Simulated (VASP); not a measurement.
Wanted: the native input for a VASP 6.6.1 run.

```yaml
Task: single point
Functional: PBE
Potentials_or_basis: VASP PAW PBE potentials, release 64 (Nb_sv, Pt, Se)
Cutoff: 500 eV
k_mesh: 2 × 2 × 2
Occupations: gaussian, width 0.15 eV
Spin: no spin polarisation
Dipole_correction: no
Further_INCAR_settings: ALGO = Normal; EDIFF = 1e-06; NBANDS = 43
```

The structure of Nb2PtSe5 lies in POSCAR:

```
Nb2PtSe5
1.0
    4.1887196882      2.4183584412      4.1689645306
   -4.1887196882      2.4183584412      4.1689645306
    0.0000000000     -4.8367168775      4.1689645334
Nb Pt Se
2 1 5
Direct
    0.3028324896      0.3028324896      0.3028324896
    0.6971675104      0.6971675104      0.6971675104
    0.5000000000      0.5000000000      0.5000000000
    0.1076749600      0.1076749600      0.1076749600
    0.8923250400      0.8923250400      0.8923250400
    0.0000000000      0.0000000000      0.5000000000
    0.5000000000      0.0000000000      0.0000000000
    0.0000000000      0.5000000000      0.0000000000
```

The cell was generated, and may not be a known phase.

One way to write it, as run:

INCAR

```
  PREC = Accurate
  ENCUT = 500
  EDIFF = 1E-6
  ISMEAR = 0
  SIGMA = 0.15
  LREAL = F
  LASPH = T
  NELM = 120
  ALGO = Normal
  ISIF = 2
  LWAVE = F
  LCHARG = F
  GGA = PE
  NBANDS = 43
  GGA_COMPAT = F
```

KPOINTS

```
regular mesh
0
Gamma
  2 2 2
```

Potentials or basis: VASP PAW PBE potentials, release 64 (Nb_sv, Pt, Se).

The run is started by

```console
$ cat potpaw_PBE.64/Nb_sv/POTCAR potpaw_PBE.64/Pt/POTCAR potpaw_PBE.64/Se/POTCAR > POTCAR
$ mpirun -np 1 vasp_std > vasp.out
```

It gave:

```yaml
Pressure: 0.4 GPa
Largest_force: 0.021 eV/Å
Band_gap_on_the_k_mesh: zero (bands 33 and 34 overlap by 0.29 eV)
```

Caveat: the k points lie up to 0.50 Å⁻¹ apart; spin-orbit coupling is left out, which moves the levels of the heavy elements.

It took 91 s on 1 thread of Intel Xeon 8481C (shared host), peak memory 0.33 GiB.
